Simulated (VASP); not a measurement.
# HoO3: single point with PBE

HoO3:

```xyz
4
Lattice="3.4127 0.0000 0.0000 0.0000 3.4127 0.0000 0.0000 0.0000 4.3353" Properties=species:S:1:pos:R:3 pbc="T T T"
Ho    0.0000    0.0000    0.0000
O     1.7064    1.7064    3.5933
O     0.0000    0.0000    2.1677
O     1.7064    1.7064    0.7420
```

The cell was generated, and may not be a known phase.

```
Program             : VASP 6.6.1
Task                : single point
Functional          : PBE
Potentials or basis : VASP PAW PBE potentials, release 64 (Ho_3, O), 4f in core
Cutoff              : 600 eV
k mesh              : 14 × 14 × 12
Occupations         : gaussian, width 0.1 eV
Spin                : no spin polarisation
```

The pressure is 0.7 GPa and the largest force is 0.253 eV/Å. The band gap on the k mesh is zero (an odd number of electrons rules out a gap without spin polarisation).

Forces in eV/Å, atoms in the order of the input:
```
Ho   0.000  0.000  0.000
O    0.000  0.000 -0.253
O    0.000  0.000  0.000
O    0.000  0.000  0.253
```

Stress tensor (GPa, compression positive):
```
-0.19  0.00  0.00
 0.00 -0.19  0.00
 0.00  0.00  2.41
```

Levels at points of the mesh, in eV from the Fermi level:
```tsv
k point	band 11	band 12	band 13	band 14	band 15	band 16	band 17	band 18
(0.00, 0.00, 0.00)	-1.26	-0.28	-0.13	-0.13	1.12	3.58	4.85	5.88
(0.50, 0.00, 0.00)	-0.87	-0.67	-0.15	0.09	4.73	4.78	4.85	6.22
(0.50, 0.50, 0.00)	-2.25	-0.70	-0.70	-0.15	4.85	5.69	6.74	6.74
(0.00, 0.00, 0.50)	-2.14	-2.14	0.34	0.34	1.23	3.31	3.74	5.92
(0.50, 0.00, 0.50)	-1.65	-1.55	-1.05	-0.66	3.69	4.84	6.58	7.69
(0.50, 0.50, 0.50)	-3.60	-2.86	0.34	0.34	3.53	5.72	7.88	7.88
```

Wall time 3.6 min on 1 thread of Intel(R) Xeon(R) Platinum 8488C (Sapphire Rapids), on a shared host, peak memory 0.4 GiB.

Caveat: spin-orbit coupling is left out, which moves the levels of the heavy elements; the 4f electrons are frozen in the core, so they carry no moment and show no levels; an odd number of electrons without spin polarisation forces a metal; a magnetic or distorted state may lie lower; the run has no spin polarisation. Spin polarisation is off, so any magnetic state and its effect on volume and gap are missing.
